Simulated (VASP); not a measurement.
Set up this calculation in VASP 6.6.1, as the native input.

```
Task                   : single point
Functional             : LDA
Potentials or basis    : VASP PAW LDA potentials, release 64 (B, N)
Cutoff                 : 600 eV
k mesh                 : 9 × 9 × 9
Occupations            : gaussian, width 0.01 eV
Spin                   : no spin polarisation
Dipole correction      : no
Further INCAR settings : ALGO = Normal; EDIFF = 1e-06; NBANDS = 11
```

The structure of BN lies in POSCAR:

```
BN
1.0
   -0.0138683940      1.7939351234      1.7939351234
    1.7939351234     -0.0138683940      1.7939351234
    1.7939351234      1.7939351234     -0.0138683940
B N
1 1
Direct
   -0.0000914093     -0.0000914093     -0.0000914093
    0.2500914093      0.2500914093      0.2500914093
```

These files were run (other wordings do the same):

INCAR

```
  ALGO = Normal
  EDIFF = 1E-6
  ENCUT = 600
  GGA = CA
  GGA_COMPAT = F
  ISIF = 2
  ISMEAR = 0
  LASPH = T
  LCHARG = T
  LELF = T
  LREAL = F
  LVHAR = T
  LWAVE = F
  NBANDS = 11
  NELM = 120
  PREC = Accurate
  SIGMA = 0.01
```

KPOINTS

```
k-points
0
Gamma
  9 9 9
```

Potentials or basis: VASP PAW LDA potentials, release 64 (B, N).

Run with:

```sh
$ cat potpaw_LDA.64/B/POTCAR potpaw_LDA.64/N/POTCAR > POTCAR
$ mpirun -np 1 vasp_std > vasp.out
```

It gave:

```json
{
  "Pressure": "-6.1 GPa",
  "Largest force": "0.005 eV/Å",
  "Band gap on the k mesh": "4.47 eV (least direct gap 8.60 eV)"
}
```

Caveat: the cell stands under tension.

Wall time 14 s on 1 thread of Intel Xeon 8481C (shared host), peak memory 0.12 GiB.
